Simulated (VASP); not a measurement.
# GeB18N17 (a cell with a defect) in VASP: electric field gradients with PBE

Aim: the electric field gradients of GeB18N17 (a cell with a defect) with PBE.

Program: VASP 6.6.1. These are calculated values, not measurements. Logs are shortened: lines on timing, memory, paths and dates and some standing lists are left out, and cuts for length are marked.

## 1. The cell of the first run

The cell holds a defect, 36 atoms: a = 7.495 Å, b = 7.495 Å, c = 6.636 Å, α = 90.00°, β = 90.00°, γ = 120.00°.

## 2. Electric field gradients, PBE

Input file INCAR:

```
SYSTEM = GeB18N17
  PREC = Accurate
  ENCUT = 520
  EDIFF = 1E-8
  ISMEAR = -1
  SIGMA = 0.01
  LREAL = Auto
  LASPH = .True.
  NELM = 60
  ALGO = Normal
  ISIF = 2
  LWAVE = .False.
  LCHARG = .False.
  GGA = PE
  LEFG = .True.
  NELECT = 154.0
  NBANDS = 100
```

Input file KPOINTS:

```
Automatic mesh
0
Gamma
  3 3 3
  0 0 0
```

Input file POSCAR:

```
GeB18N17
1.0
    7.4947200000      0.0000000000      0.0000000000
   -3.7473600000      6.4906179144      0.0000000000
    0.0000000000      0.0000000000      6.6357000000
B Ge N
18 1 17
Direct
    0.1111111111      0.2222222222      0.2500000000
    0.1111111111      0.5555555556      0.2500000000
    0.1111111111      0.8888888889      0.2500000000
    0.4444444444      0.2222222222      0.2500000000
    0.4444444444      0.5555555556      0.2500000000
    0.4444444444      0.8888888889      0.2500000000
    0.7777777778      0.2222222222      0.2500000000
    0.7777777778      0.5555555556      0.2500000000
    0.7777777778      0.8888888889      0.2500000000
    0.2222222222      0.1111111111      0.7500000000
    0.2222222222      0.4444444444      0.7500000000
    0.2222222222      0.7777777778      0.7500000000
    0.5555555556      0.1111111111      0.7500000000
    0.5555555556      0.4444444444      0.7500000000
    0.5555555556      0.7777777778      0.7500000000
    0.8888888889      0.1111111111      0.7500000000
    0.8888888889      0.4444444444      0.7500000000
    0.8888888889      0.7777777778      0.7500000000
    0.1111111111      0.2222222222      0.7500000000
    0.1111111111      0.5555555556      0.7500000000
    0.1111111111      0.8888888889      0.7500000000
    0.4444444444      0.2222222222      0.7500000000
    0.4444444444      0.5555555556      0.7500000000
    0.4444444444      0.8888888889      0.7500000000
    0.7777777778      0.2222222222      0.7500000000
    0.7777777778      0.5555555556      0.7500000000
    0.7777777778      0.8888888889      0.7500000000
    0.2222222222      0.1111111111      0.2500000000
    0.2222222222      0.4444444444      0.2500000000
    0.2222222222      0.7777777778      0.2500000000
    0.5555555556      0.1111111111      0.2500000000
    0.5555555556      0.4444444444      0.2500000000
    0.5555555556      0.7777777778      0.2500000000
    0.8888888889      0.1111111111      0.2500000000
    0.8888888889      0.4444444444      0.2500000000
    0.8888888889      0.7777777778      0.2500000000
```

Potentials or basis: VASP PAW PBE potentials, release 64 (B, Ge_d, N).

On the command line:

```console
> cat potpaw_PBE.64/B/POTCAR potpaw_PBE.64/Ge_d/POTCAR potpaw_PBE.64/N/POTCAR > POTCAR
> mpirun -np 1 vasp_std > vasp.out
```

OUTCAR:

```text
SYSTEM = GeB18N17
   PREC = Accurate
   ENCUT = 520
   EDIFF = 1E-8
   ISMEAR = -1
   LREAL = Auto
   LASPH = .True.
   NELM = 60
   ISIF = 2
   GGA = PE
   NELECT = 154.0

 ion  position               nearest neighbor table
   1  0.111  0.222  0.250-  28 1.44  34 1.44  29 1.44
   2  0.111  0.556  0.250-  35 1.44  30 1.44  29 1.44
   3  0.111  0.889  0.250-  30 1.44  36 1.44  28 1.44
   4  0.444  0.222  0.250-  28 1.44  32 1.44  31 1.44
   5  0.444  0.556  0.250-  29 1.44  33 1.44  32 1.44
   6  0.444  0.889  0.250-  30 1.44  31 1.44  33 1.44
[... 28 lines left out ...]
  35  0.889  0.444  0.250-   2 1.44   7 1.44   8 1.44
  36  0.889  0.778  0.250-   3 1.44   9 1.44   8 1.44

  LATTYP: Found a hexagonal cell.
 ALAT       =     7.4947200000
 C/A-ratio  =     0.8853833099

  Lattice vectors:

 A1 = (   7.4947200000,   0.0000000000,   0.0000000000)
 A2 = (  -3.7473600000,   6.4906179144,   0.0000000000)
 A3 = (   0.0000000000,   0.0000000000,   6.6357000000)

Analysis of symmetry for initial positions (statically):
=====================================================================
 Subroutine PRICEL returns:
 Original cell was already a primitive cell.

 Routine SETGRP: Setting up the symmetry group for a
 hexagonal supercell.

 Subroutine GETGRP returns: Found 12 space group operations
 (whereof  2 operations were pure point group operations)
 out of a pool of 24 trial point group operations.

The static configuration has the point symmetry C_1h.
 The point group associated with its full space group is D_3h.

Analysis of symmetry for dynamics (positions and initial velocities):
=====================================================================
 Subroutine PRICEL returns:
 Original cell was already a primitive cell.

 Routine SETGRP: Setting up the symmetry group for a
 hexagonal supercell.

 Subroutine GETGRP returns: Found 12 space group operations
 (whereof  2 operations were pure point group operations)
 out of a pool of 24 trial point group operations.

[... 212 lines left out ...]
      6     -15.5996      2.00000
[... 541 lines left out ...]
     88       9.3028      0.00000
     89       9.7788      0.00000
 [bands above 89 left out]

------------------------ aborting loop because EDIFF is reached ----------------------------------------

  FORCE on cell =-STRESS in cart. coord.  units (eV):
  Direction    XX          YY          ZZ          XY          YZ          ZX
  --------------------------------------------------------------------------------------
  -------------------------------------------------------------------------------------
  Total       91.2893203     91.2893203     15.0674356      0.0000000     -0.0000000      0.0000000
  in kB      453.1086530    453.1086530     74.7862447      0.0000000     -0.0000000      0.0000000
  external PRESSURE =     327.0011836 kB  Pullay stress =       0.0000000 kB

 VOLUME and BASIS-vectors are now :
 -----------------------------------------------------------------------------
  energy-cutoff  :      520.00
  volume of cell :      322.80
      direct lattice vectors                 reciprocal lattice vectors
     7.494720000  0.000000000  0.000000000     0.133427266  0.077034268  0.000000000
    -3.747360000  6.490617914  0.000000000     0.000000000  0.154068536  0.000000000
     0.000000000  0.000000000  6.635700000     0.000000000  0.000000000  0.150700002

 POSITION                                       TOTAL-FORCE (eV/Angst)
 -----------------------------------------------------------------------------------
      0.00000      1.44236      1.65892         0.000000     -0.000000     -0.000000
     -1.24912      3.60590      1.65892         0.155522     -0.104594     -0.000000
     -2.49824      5.76944      1.65892        -0.012820      0.186983     -0.000000
      2.49824      1.44236      1.65892        -0.168342     -0.082389     -0.000000
      1.24912      3.60590      1.65892        -0.155522     -0.104594     -0.000000
     -0.00000      5.76944      1.65892         0.000000     -0.000000     -0.000000
[... 28 lines left out ...]
      4.99648      2.88472      1.65892        -0.065926      0.038062     -0.000000
      3.74736      5.04826      1.65892         0.000000     -0.076125     -0.000000
 -----------------------------------------------------------------------------------
    total drift:                               -0.000017     -0.000017      0.000000

  FREE ENERGIE OF THE ION-ELECTRON SYSTEM (eV)
  ---------------------------------------------------
  free  energy   TOTEN  =      -285.0440020585 eV

  energy  without entropy=     -285.0440020585  energy(sigma->0) =     -285.04400206

 Electric field gradients (V/A^2)
---------------------------------------------------------------------
 ion       V_xx      V_yy      V_zz      V_xy      V_xz      V_yz
---------------------------------------------------------------------
   1     -17.684   -17.684    35.368    -0.000    -0.000    -0.000
   2     -17.605   -17.285    34.891     0.213     0.000     0.000
   3     -17.181   -17.710    34.891    -0.032    -0.000     0.000
   4     -17.549   -17.341    34.891    -0.245     0.000    -0.000
   5     -17.606   -17.285    34.891    -0.213     0.000     0.000
   6     -17.316   -17.316    34.631    -0.000     0.000     0.000
[... 28 lines left out ...]
  35       0.386     0.379    -0.765    -0.005     0.000     0.000
  36       0.378     0.387    -0.765    -0.000     0.000     0.000
---------------------------------------------------------------------

 Electric field gradients after diagonalization (V/A^2)
 (convention: |V_zz| > |V_xx| > |V_yy|)
----------------------------------------------------------------------
 ion       V_xx      V_yy      V_zz     asymmetry (V_yy - V_xx)/ V_zz
----------------------------------------------------------------------
   1     -17.684   -17.684    35.368       0.000
   2     -17.711   -17.179    34.891       0.015
   3     -17.712   -17.179    34.891       0.015
   4     -17.712   -17.179    34.891       0.015
   5     -17.712   -17.179    34.891       0.015
   6     -17.316   -17.316    34.631       0.000
[... 28 lines left out ...]
  35       0.389     0.376    -0.765       0.016
  36       0.387     0.378    -0.765       0.013
----------------------------------------------------------------------

           NMR quadrupolar parameters

 Cq : quadrupolar parameter    Cq=e*Q*V_zz/h
 eta: asymmetry parameters     (V_yy - V_xx)/ V_zz
 Q  : nuclear electric quadrupole moment in mb (millibarn)
----------------------------------------------------------------------
 ion       Cq(MHz)       eta       Q (mb)
----------------------------------------------------------------------
   1       0.086       0.000       1.000
   2       0.084       0.015       1.000
   3       0.084       0.015       1.000
   4       0.084       0.015       1.000
   5       0.084       0.015       1.000
   6       0.084       0.000       1.000
[... 28 lines left out ...]
  35      -0.002       0.016       1.000
  36      -0.002       0.013       1.000
----------------------------------------------------------------------
```

stdout:

```text
POSCAR found type information on POSCAR B GeN
 POSCAR found :  3 types and      36 ions
 scaLAPACK will be used
 LDA part: xc-table for (Slater+PW92), standard interpolation
 POSCAR, INCAR and KPOINTS ok, starting setup
 FFT: planning ... GRIDC
 FFT: planning ... GRID_SOFT
 FFT: planning ... GRID
 WAVECAR not read
 entering main loop
 the old and the new charge density differ
 old charge density:   153.00000 new  154.00000
    0.345E+01
ion   1

ion   2

ion   3

ion   4

ion   5

ion   6

ion   7

ion   8

ion   9

ion  10

ion  11

ion  12

ion  13

ion  14

ion  15

ion  16

ion  17

ion  18

ion  19

ion  20

ion  21

ion  22

ion  23

ion  24

ion  25

ion  26

ion  27

ion  28

ion  29

ion  30

ion  31

ion  32

ion  33

ion  34

ion  35

ion  36
```

Run time: 8 min. Hardware: 1 thread of Intel Xeon 8481C, shared host; peak memory 0.46 GiB.

What came out:

```yaml
Free_energy: -285.0440 eV
Largest_force: 25.500 eV/Å
Largest_electric_field_gradient_by_atom: B +35.4, +34.9, +34.6, +33.3, +35.3, +33.6 (each value once); Ge +620.5; N -12.3, +4.0, +4.6, -1.9, +0.4, -0.8 (each value once) V/Å²
```

Forces on the atoms (eV/Å):
```
B     0.000   0.000   0.000
B     0.156  -0.105   0.000
B    -0.013   0.187   0.000
B    -0.168  -0.082   0.000
B    -0.156  -0.105   0.000
B     0.000   0.000   0.000
B     0.168  -0.082   0.000
B     0.000   0.000   0.000
B     0.013   0.187   0.000
B    22.083 -12.750   0.000
B     0.000  25.500   0.000
B    -0.532  -0.307   0.000
B     0.000   0.614   0.000
B    -0.162  -0.093   0.000
B     0.532  -0.307   0.000
B   -22.083 -12.750   0.000
B     0.162  -0.093   0.000
B     0.000   0.187   0.000
Ge    0.000   0.000   0.000
N    -0.629   1.741   0.000
N     1.193  -1.416   0.000
N     1.823  -0.326   0.000
N     0.629   1.741   0.000
N     0.000   0.000   0.000
N    -1.823  -0.326   0.000
N     0.000   0.000   0.000
N    -1.193  -1.416   0.000
N     0.195  -0.112   0.000
N     0.000   0.225   0.000
N     0.024   0.014   0.000
N     0.000  -0.028   0.000
N     0.066   0.038   0.000
N    -0.024   0.014   0.000
N    -0.195  -0.112   0.000
N    -0.066   0.038   0.000
N     0.000  -0.076   0.000
```

Electric field gradients, principal values (V/Å²):
```tsv
atom	least	middle	greatest (by size)
1 B	-17.684	-17.684	35.368
2 B	-17.179	-17.711	34.891
3 B	-17.179	-17.712	34.891
4 B	-17.179	-17.712	34.891
5 B	-17.179	-17.712	34.891
6 B	-17.316	-17.316	34.631
7 B	-17.179	-17.711	34.891
8 B	-17.429	-17.429	34.858
9 B	-17.179	-17.712	34.891
10 B	-4.012	-29.329	33.340
11 B	-4.012	-29.329	33.341
12 B	-17.081	-18.259	35.340
13 B	-17.081	-18.259	35.340
14 B	-16.137	-17.470	33.607
15 B	-17.081	-18.259	35.340
16 B	-4.012	-29.328	33.341
17 B	-16.137	-17.470	33.607
18 B	-16.137	-17.470	33.607
19 Ge	-310.229	-310.234	620.463
20 N	0.748	11.585	-12.333
21 N	0.749	11.583	-12.332
22 N	0.748	11.586	-12.334
23 N	0.750	11.586	-12.336
24 N	-1.978	-1.980	3.958
25 N	0.745	11.587	-12.332
26 N	-2.310	-2.314	4.624
27 N	0.749	11.585	-12.334
28 N	0.435	1.494	-1.929
29 N	0.433	1.495	-1.928
30 N	-0.090	-0.293	0.383
31 N	-0.092	-0.294	0.386
32 N	0.377	0.388	-0.765
33 N	-0.090	-0.296	0.387
34 N	0.435	1.495	-1.930
35 N	0.376	0.389	-0.765
36 N	0.378	0.387	-0.765
```

Caveat: the cell carries a net charge on a neutralising background, which shifts energy and pressure; the cell is charged against a uniform background, so pressure and absolute levels hang on convention; without QUAD_EFG the Cq values of the log hold for a quadrupole moment of 1 mb, not for the nuclei.
